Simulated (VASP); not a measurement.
## Hf6TiO16 (a cell with a defect): single point with PBE

System: Hf6TiO16 (a cell with a defect).

```
CELL_PARAMETERS angstrom
0.00000 5.06970 5.10173
5.29432 0.00000 5.10173
5.29432 5.06970 0.00000
ATOMIC_POSITIONS crystal
Hf 0.24705 0.00388 0.04233
Hf 0.77566 0.98177 0.48103
Hf 0.20983 0.05271 0.50742
Hf 0.71058 0.51362 0.00589
Hf 0.23551 0.50406 0.47712
Hf 0.76652 0.99813 0.95480
Ti 0.70937 0.53171 0.50480
O 0.97679 0.27237 0.10750
O 0.54571 0.81034 0.55330
O 0.44928 0.46925 0.60696
O 0.90637 0.91589 0.19193
O 0.06376 0.39868 0.40320
O 0.60826 0.89513 0.84916
O 0.36330 0.65827 0.13670
O 0.83594 0.15971 0.58713
O 0.13058 0.86054 0.41375
O 0.69337 0.32478 0.89055
O 0.40851 0.06442 0.16499
O 0.90662 0.60770 0.67579
O 0.22425 0.16120 0.72695
O 0.72593 0.64224 0.21232
O 0.08329 0.83367 0.81483
O 0.54326 0.25991 0.34682
```

```json
{
 "Program": "VASP 6.6.1",
 "Task": "single point",
 "Functional": "PBE",
 "Potentials or basis": "VASP PAW PBE potentials, release 64 (Hf_pv, Ti_sv, O)",
 "Cutoff": "520 eV",
 "k mesh": "1 × 1 × 1",
 "Occupations": "fermi-dirac, width 0.01 eV",
 "Spin": "no spin polarisation"
}
```

The largest force is 0.202 eV/Å.

Forces in eV/Å, atoms in the order of the input:
```
Hf   0.035  0.029 -0.032
Hf  -0.029  0.024  0.027
Hf   0.060 -0.025 -0.065
Hf  -0.012 -0.023 -0.009
Hf  -0.021 -0.034 -0.009
Hf  -0.014 -0.016  0.030
Ti  -0.003  0.112  0.004
O   -0.067 -0.048 -0.030
O    0.102 -0.062  0.071
O   -0.030 -0.161 -0.119
O    0.067 -0.040  0.004
O   -0.039  0.172  0.030
O    0.010  0.035  0.010
O    0.061  0.096  0.056
O   -0.087  0.085 -0.073
O   -0.014 -0.063 -0.002
O    0.012  0.096 -0.007
O   -0.049 -0.018 -0.052
O    0.023  0.031  0.026
O   -0.009  0.013  0.003
O   -0.107 -0.151  0.054
O    0.078 -0.117  0.065
O    0.034  0.066  0.020
```

Levels at points of the mesh, in eV from the Fermi level:
```
           k point  band 84  band 85  band 86  band 87  band 88  band 89
(0.00, 0.00, 0.00)    -0.49    -0.37    -0.29     2.79     2.97     3.19
```

It took 77 s on 1 thread of Intel Xeon 8481C, on a shared host, peak memory 0.4 GiB.

Caveat: the k points lie up to 1.06 Å⁻¹ apart, too coarse for converged energies, forces and pressures; the cell carries a net charge on a neutralising background, which shifts energy and pressure; the cell is charged against a uniform background, so pressure and absolute levels hang on convention; spin-orbit coupling is left out, which moves the levels of the heavy elements.
